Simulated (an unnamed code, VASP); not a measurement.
**C3O: VASP beside the unnamed code**

```
C O
1.0
     1.45057   -2.01484    0.00000
     1.45057    2.01484    0.00000
     0.00000    0.00000    7.96187
C O
3 1
Direct
  0.50000 0.50000 0.74221
  0.00000 0.00000 0.50000
  0.50000 0.50000 0.25779
  0.00000 0.00000 0.00000
```

Change from the starting cell: species swapped into the AlV3 type (Cmmm, No. 65).

Alike in both runs: task relaxation of cell and atoms; functional PBE; dispersion D3(BJ); k mesh 8 × 8 × 2; occupations gaussian, width 0.1 eV; collinear spin.

|  | VASP | unnamed code |
| --- | --- | --- |
| version | VASP 6.6.1 | unnamed code |
| potentials or method | VASP PAW PBE potentials, release 64 (C, O) | scalar-relativistic, plane waves, PAW |
| plane-wave cutoff (eV) | 600 | 420 |
| valence electrons in the cell | 18 | 18 |

The unnamed code gave:

```
gap on the k mesh at the Fermi level, each at its own relaxed structure (eV)  : none
net moment per atom (μB)                                                      : 0.00
relaxed volume (Å³/atom)                                                      : 8.63
relaxed length of the cell vector where the two differ most in proportion (Å) : 3.351
```

**Question.** Which values does VASP return?

**Answer.** gap on the k mesh at the Fermi level, each at its own relaxed structure (eV): none; net moment per atom (μB): 0.00; relaxed volume (Å³/atom): 7.63; relaxed length of the cell vector where the two differ most in proportion (Å): 3.023.

A gap of «none» marks a metal or a gap that the smearing closes. One of these differences is far larger than is usual between the two programs; its cause wasn't traced. The unnamed code's warnings: dispersion switch in reach, filled band counts differ across k points, seeded moment not kept.

The k mesh is coarse, so the values compare programs but aren't converged. Noted on VASP's run: the volume moved by over 15 %.

Run times:

- unnamed code: 111 s of wall time on 1 thread of an Arm Neoverse V2, started by `dft run input.yaml --threads 1 --pin off --max-ram 2560MiB --backend cpu --events-out ev --progress --plain --runs-dir out`.

Each run was timed once on a host shared with other jobs, which can slow it. The unnamed code's time covers its whole relaxation, of 29 steps. The unnamed code was a development build. These times show the scale of the cost.
